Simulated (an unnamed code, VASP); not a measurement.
# Two plane-wave programs on Pd

```xyz
2
Lattice="0.0000 2.7082 2.7082 2.7082 0.0000 2.7082 2.7082 2.7082 0.0000" Properties=species:S:1:pos:R:3 pbc="T T T"
Pd    0.6771    0.6771    0.6771
Pd    4.7394    4.7394    4.7394
```

Alike in both runs: task relaxation of cell and atoms; functional r2SCAN; k mesh 10 × 10 × 10; occupations fermi-dirac, width 0.1 eV; no spin polarisation.

|  | VASP | unnamed code |
| --- | --- | --- |
| version | VASP 6.6.1 | unnamed code |
| potentials or method | VASP PAW PBE potentials, release 64 (Pd), cutoff 600 eV | plane waves (500 eV) with PAW, scalar-relativistic |
| valence electrons in the cell | 20 | 36 |

|  | VASP | unnamed code | unnamed code less VASP |
| --- | --- | --- | --- |
| relaxed volume (Å³/atom) | 23.63 | 23.63 | +0.003 |
| relaxed cell length with the largest relative difference (Å) | 4.058 | 4.058 | +0.0002 |

VASP's potentials were made for PBE, not for r2SCAN. VASP's potentials hold 20 valence electrons a cell and the unnamed code's 36, so a difference there can come from the potentials and not from the codes.

Noted on VASP's run: the volume moved by over 15 %.

Cost of the runs:

|  | VASP | unnamed code |
| --- | --- | --- |
| wall time | not given | 41 s |
| run on | 1 core | 1 thread |
| processor | Intel Xeon 8259CL | Intel Xeon Platinum 8259CL (Skylake/Cascade Lake) |
| launch command | `mpirun -np 1 vasp_std > vasp.out` | `dft run input.yaml --threads 1 --pin off --max-ram 3584MiB --backend cpu --events-out ev --progress --plain --runs-dir out` |

Each time is that of a single run on a host shared with other jobs, which can slow it. The unnamed code's time covers its whole relaxation, of 7 steps. The unnamed code was a development build.
